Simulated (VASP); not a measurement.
# CdTe: relaxation of cell and atoms with PBE

Crystal: CdTe.

```
CELL_PARAMETERS angstrom
0.00000 3.30947 3.30947
3.30947 0.00000 3.30947
3.30947 3.30947 0.00000
ATOMIC_POSITIONS crystal
Cd 0.00000 0.00000 0.00000
Te 0.25000 0.25000 0.25000
```

- Program: VASP 6.6.1
- Task: relaxation of cell and atoms
- Functional: PBE
- Potentials or basis: VASP PAW PBE potentials, release 64 (Cd, Te)
- Cutoff: 500 eV
- k mesh: 10 × 10 × 10
- Occupations: gaussian, width 0.02 eV
- Spin: no spin polarisation
- Dipole correction: no
- Further INCAR settings: ALGO = Normal; EDIFF = 1e-07; IBRION = 2; EDIFFG = -0.002; NSW = 100; ISIF = 3

```json
{"Relaxed volume": "36.34 Å³/atom", "Relaxed cell": "a = 4.684 Å, b = 4.684 Å, c = 4.684 Å, α = 60.00°, β = 60.00°, γ = 60.00°", "Space group after relaxing (to 0.1 Å)": "F-43m (No. 216)", "Energy gained by relaxing": "0.0 meV/atom", "Ionic steps": "3", "Pressure after relaxing": "0.0 GPa", "Band gap on the k mesh": "0.57 eV"}
```

Final structure:
```yaml
crystal:
  lattice:
    - [0.00000, 3.31230, 3.31230]
    - [3.31230, 0.00000, 3.31230]
    - [3.31230, 3.31230, 0.00000]
  atoms:
    - { symbol: Cd, position: [0.00000, 0.00000, 0.00000] }
    - { symbol: Te, position: [0.25000, 0.25000, 0.25000] }
```

Levels at points of the mesh, in eV from the valence-band top:
```tsv
k point	band 6	band 7	band 8	band 9	band 10	band 11	band 12	band 13
(0.00, 0.00, 0.00)	-7.87	0.00	0.00	0.00	0.57	4.64	4.64	4.64
(0.50, 0.00, 0.00)	-7.56	-4.06	-0.68	-0.68	1.75	5.21	5.21	7.01
(0.50, 0.50, 0.00)	-7.45	-4.00	-1.65	-1.65	2.67	2.75	8.50	8.80
```

It took 71 s on 1 thread of Intel Xeon 8481C, on a shared host, peak memory 0.24 GiB.

Caveat: semilocal functionals underestimate gaps, and a narrow one can read as zero; spin-orbit coupling is left out, which moves the levels of the heavy elements.
